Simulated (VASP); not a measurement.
# MnS (Pm-3m) in VASP: single point with LDA

Aim: the single point of MnS with LDA.

Everything below comes from runs of VASP 6.6.1. Logs are shortened: lines on timing, memory, paths and dates and some standing lists are left out, and cuts for length are marked.

**1. The cell of the first run**

The structure is cubic, space group Pm-3m (No. 221). The conventional cell has a = 3.099 Å, b = 3.099 Å, c = 3.099 Å, α = 90.00°, β = 90.00°, γ = 90.00°. Within 3.5 Å of Mn (site symmetry m-3m) lie 8 S at 2.68 Å and 6 Mn at 3.10 Å. S (site symmetry m-3m) has 8 Mn at 2.68 Å and 6 S at 3.10 Å within 3.5 Å.

**2. Single point, LDA, non-collinear spin, typed start, spin-orbit coupling**

Contents of INCAR:

```
SYSTEM = MnS
ALGO = Normal
EDIFF = 1E-6
ENCUT = 500
GGA_COMPAT = .False.
ISIF = 2
ISMEAR = -1
LASPH = .True.
LCHARG = .False.
LMAXMIX = 4
LNONCOLLINEAR = .True.
LORBIT = 11
LORBMOM = .True.
LREAL = .False.
LSORBIT = .True.
LWAVE = .False.
MAGMOM = 2.309 2.309 2.309 0 0 0
NBANDS = 31
NELM = 200
PREC = Accurate
SIGMA = 0.05
```

Contents of KPOINTS:

```
k-points
0
Gamma
  5 5 5
  0 0 0
```

Contents of POSCAR:

```
MnS
1.0
    3.0990400000      0.0000000000      0.0000000000
    0.0000000000      3.0990400000      0.0000000000
    0.0000000000      0.0000000000      3.0990400000
Mn S
1 1
Direct
    0.5000000000      0.5000000000      0.5000000000
    0.0000000000      0.0000000000      0.0000000000
```

Potentials or basis: VASP PAW LDA potentials, release 64 (Mn_pv, S).

Started as:

```sh
cat potpaw_LDA.64/Mn_pv/POTCAR potpaw_LDA.64/S/POTCAR > POTCAR
mpirun -np 1 vasp_ncl > vasp.out
```

OUTCAR:

```text
SYSTEM = MnS
   EDIFF = 1E-6
   ENCUT = 500
   ISIF = 2
   ISMEAR = -1
   LASPH = .True.
   LNONCOLLINEAR = .True.
   LORBIT = 11
   LREAL = .False.
   LSORBIT = .True.
   NELM = 200
   PREC = Accurate

 ion  position               nearest neighbor table
   1  0.500  0.500  0.500-   2 2.68   2 2.68   2 2.68   2 2.68   2 2.68   2 2.68   2 2.68   2 2.68

   2  0.000  0.000  0.000-   1 2.68   1 2.68   1 2.68   1 2.68   1 2.68   1 2.68   1 2.68   1 2.68

  LATTYP: Found a simple cubic cell.
 ALAT       =     3.0990400000

  Lattice vectors:

 A1 = (   3.0990400000,   0.0000000000,   0.0000000000)
 A2 = (   0.0000000000,   3.0990400000,   0.0000000000)
 A3 = (   0.0000000000,   0.0000000000,   3.0990400000)

Analysis of symmetry for initial positions (statically):
=====================================================================
 Subroutine PRICEL returns:
 Original cell was already a primitive cell.

 Routine SETGRP: Setting up the symmetry group for a
 simple cubic supercell.

 Subroutine GETGRP returns: Found 48 space group operations
 (whereof 48 operations were pure point group operations)
 out of a pool of 48 trial point group operations.

The static configuration has the point symmetry O_h .

Analysis of symmetry for dynamics (positions and initial velocities):
=====================================================================
 Subroutine PRICEL returns:
 Original cell was already a primitive cell.

 Routine SETGRP: Setting up the symmetry group for a
 simple cubic supercell.

 Subroutine GETGRP returns: Found 48 space group operations
 (whereof 48 operations were pure point group operations)
 out of a pool of 48 trial point group operations.

The dynamic configuration has the point symmetry O_h .

Analysis of structural, dynamic, and magnetic symmetry:
=====================================================================
 Subroutine PRICEL returns:
 Original cell was already a primitive cell.

 Routine SETGRP: Setting up the symmetry group for a
 simple cubic supercell.

 Subroutine GETGRP returns: Found  6 space group operations
 (whereof  6 operations were pure point group operations)
 out of a pool of 48 trial point group operations.

The overall configuration has the point symmetry S_6 .

 Subroutine INISYM returns: Found  6 space group operations
 (whereof  6 operations are pure point group operations),
 and found     1 'primitive' translations

----------------------------------------------------------------------------------------

                                     Primitive cell

  volume of cell :      29.7633

  direct lattice vectors                    reciprocal lattice vectors
     3.099040000  0.000000000  0.000000000     0.322680572  0.000000000  0.000000000
     0.000000000  3.099040000  0.000000000     0.000000000  0.322680572  0.000000000
     0.000000000  0.000000000  3.099040000     0.000000000  0.000000000  0.322680572

  length of vectors
     3.099040000  3.099040000  3.099040000     0.322680572  0.322680572  0.322680572

  position of ions in fractional coordinates (direct lattice)
     0.500000000  0.500000000  0.500000000
     0.000000000  0.000000000  0.000000000

  ion indices of the primitive-cell ions
   primitive index   ion index
                 1           1
                 2           2

----------------------------------------------------------------------------------------

 KPOINTS: k-points

Automatic generation of k-mesh.
 Grid dimensions read from file:
 generate k-points for:    5    5    5

 Generating k-lattice:

  Cartesian coordinates                     Fractional coordinates (reciprocal lattice)
     0.064536114  0.000000000  0.000000000     0.200000000  0.000000000  0.000000000
     0.000000000  0.064536114  0.000000000     0.000000000  0.200000000  0.000000000
[... 90 lines left out ...]
   NGX = 11   NGY = 11   NGZ = 11

 number of electron      18.9999973 magnetization       1.8235325      1.8235325      1.8235325

 Free energy of the ion-electron system (eV)
  ---------------------------------------------------
  ext. energy  EPLUGINS =         0.00000000
  ---------------------------------------------------
  free energy    TOTEN  =       -14.54153760 eV

  energy without entropy =      -14.52791595  energy(sigma->0) =      -14.53472678

 E-fermi :   8.1934     XC(G=0): -11.9692

 val. band max:        7.9909163945   @ k =  -0.2000   0.4000   0.2000
 cond. band min:       8.2012299100   @ k =   0.4000   0.4000   0.4000
 fundamental gap:      0.2103135155
 Fermi energy:         8.1933769126

 k-point     1 :       0.0000    0.0000    0.0000
  band No.  band energies     occupation
      1     -41.4533      1.00000
      2     -41.0620      1.00000
      3     -40.5173      1.00000
      4     -38.1385      1.00000
      5     -37.7506      1.00000
      6     -37.4314      1.00000
[... 771 lines left out ...]
     30      12.4306      0.00000
     31      17.3573      0.00000

------------------------ aborting loop because EDIFF is reached ----------------------------------------

  FORCE on cell =-STRESS in cart. coord.  units (eV):
  Direction    XX          YY          ZZ          XY          YZ          ZX
  --------------------------------------------------------------------------------------
  -------------------------------------------------------------------------------------
  Total       -3.5565138     -3.5565138     -3.5565138      0.0001491      0.0001491      0.0001491
  in kB     -191.4491883   -191.4491883   -191.4491883      0.0080255      0.0080255      0.0080255
  external PRESSURE =    -191.4491883 kB  Pullay stress =       0.0000000 kB

 VOLUME and BASIS-vectors are now :
 -----------------------------------------------------------------------------
  energy-cutoff  :      500.00
  volume of cell :       29.76
      direct lattice vectors                 reciprocal lattice vectors
     3.099040000  0.000000000  0.000000000     0.322680572  0.000000000  0.000000000
     0.000000000  3.099040000  0.000000000     0.000000000  0.322680572  0.000000000
     0.000000000  0.000000000  3.099040000     0.000000000  0.000000000  0.322680572

 POSITION                                       TOTAL-FORCE (eV/Angst)
 -----------------------------------------------------------------------------------
      1.54952      1.54952      1.54952         0.000000      0.000000      0.000000
      0.00000      0.00000      0.00000         0.000000      0.000000      0.000000
 -----------------------------------------------------------------------------------
    total drift:                                0.000000     -0.000000     -0.000000

  FREE ENERGIE OF THE ION-ELECTRON SYSTEM (eV)
  ---------------------------------------------------
  free  energy   TOTEN  =       -14.5415376018 eV

  energy  without entropy=      -14.5279159489  energy(sigma->0) =      -14.53472678

 orbital moment (x)

 # of ion     p       d       tot
 ----------------------------------------
  1        -0.000   0.008   0.008
  2         0.001   0.000   0.001
 ----------------------------------------
            0.000   0.008   0.009

 orbital moment (y)

 # of ion     p       d       tot
 ----------------------------------------
  1        -0.000   0.008   0.008
  2         0.001   0.000   0.001
 ----------------------------------------
            0.000   0.008   0.009

 orbital moment (z)

 # of ion     p       d       tot
 ----------------------------------------
  1        -0.000   0.008   0.008
  2         0.001   0.000   0.001
 ----------------------------------------
            0.000   0.008   0.009

 Spin-Orbit-Coupling matrix elements

 Ion:    1  E_soc:     -0.0302718
 l=   1
     0.0000000    -0.0037598    -0.0037598
    -0.0037598     0.0000000    -0.0037598
    -0.0037598    -0.0037598     0.0000000
 l=   2
     0.0000000    -0.0002389     0.0000000    -0.0002389    -0.0010466
    -0.0002389     0.0000000    -0.0007849    -0.0002389    -0.0002616
     0.0000000    -0.0007849     0.0000000    -0.0007849     0.0000000
    -0.0002389    -0.0002389    -0.0007849     0.0000000    -0.0002616
    -0.0010466    -0.0002616     0.0000000    -0.0002616     0.0000000
 l=   3
     0.0000000     0.0000000     0.0000000     0.0000000     0.0000000     0.0000000     0.0000000
     0.0000000     0.0000000     0.0000000     0.0000000     0.0000000     0.0000000     0.0000000
     0.0000000     0.0000000     0.0000000     0.0000000     0.0000000     0.0000000     0.0000000
     0.0000000     0.0000000     0.0000000     0.0000000     0.0000000     0.0000000     0.0000000
     0.0000000     0.0000000     0.0000000     0.0000000     0.0000000     0.0000000     0.0000000
     0.0000000     0.0000000     0.0000000     0.0000000     0.0000000     0.0000000     0.0000000
     0.0000000     0.0000000     0.0000000     0.0000000     0.0000000     0.0000000     0.0000000

 Ion:    2  E_soc:     -0.0017252
 l=   1
     0.0000000    -0.0002875    -0.0002875
    -0.0002875     0.0000000    -0.0002875
    -0.0002875    -0.0002875     0.0000000
 l=   2
     0.0000000     0.0000000     0.0000000     0.0000000     0.0000000
     0.0000000     0.0000000     0.0000000     0.0000000     0.0000000
     0.0000000     0.0000000     0.0000000     0.0000000     0.0000000
     0.0000000     0.0000000     0.0000000     0.0000000     0.0000000
     0.0000000     0.0000000     0.0000000     0.0000000     0.0000000
 l=   3
     0.0000000     0.0000000     0.0000000     0.0000000     0.0000000     0.0000000     0.0000000
     0.0000000     0.0000000     0.0000000     0.0000000     0.0000000     0.0000000     0.0000000
     0.0000000     0.0000000     0.0000000     0.0000000     0.0000000     0.0000000     0.0000000
     0.0000000     0.0000000     0.0000000     0.0000000     0.0000000     0.0000000     0.0000000
     0.0000000     0.0000000     0.0000000     0.0000000     0.0000000     0.0000000     0.0000000
     0.0000000     0.0000000     0.0000000     0.0000000     0.0000000     0.0000000     0.0000000
     0.0000000     0.0000000     0.0000000     0.0000000     0.0000000     0.0000000     0.0000000

 total charge

# of ion       s       p       d       tot
------------------------------------------
    1        0.216   6.165   5.078  11.458
    2        1.372   2.233   0.000   3.605
--------------------------------------------------
tot          1.588   8.397   5.078  15.063

 magnetization (x)

# of ion       s       p       d       tot
------------------------------------------
    1        0.006   0.012   1.797   1.814
    2        0.015  -0.070   0.000  -0.056
--------------------------------------------------
tot          0.021  -0.059   1.797   1.759

 magnetization (y)

# of ion       s       p       d       tot
------------------------------------------
    1        0.006   0.012   1.797   1.814
    2        0.015  -0.070   0.000  -0.056
--------------------------------------------------
tot          0.021  -0.059   1.797   1.759

 magnetization (z)

# of ion       s       p       d       tot
------------------------------------------
    1        0.006   0.012   1.797   1.814
    2        0.015  -0.070   0.000  -0.056
--------------------------------------------------
tot          0.021  -0.059   1.797   1.759
```

Wall time 23 s (1 thread of Intel Xeon 8481C, shared host); peak memory 0.18 GiB.

What came out:

- Free energy: -14.5415 eV
- Pressure: -19.1 GPa
- Net moment: 3.16 μB per cell
- Valence electrons inside the program's atomic spheres: Mn 11.46; S 3.60

Moments on the atoms (μB; x, y, z):
```
Mn   1.81  1.81  1.81
S   -0.06 -0.06 -0.06
```

Caveat: the k points lie up to 0.41 Å⁻¹ apart; a cell with one magnetic atom can't hold antiferromagnetic order, which such compounds often take.
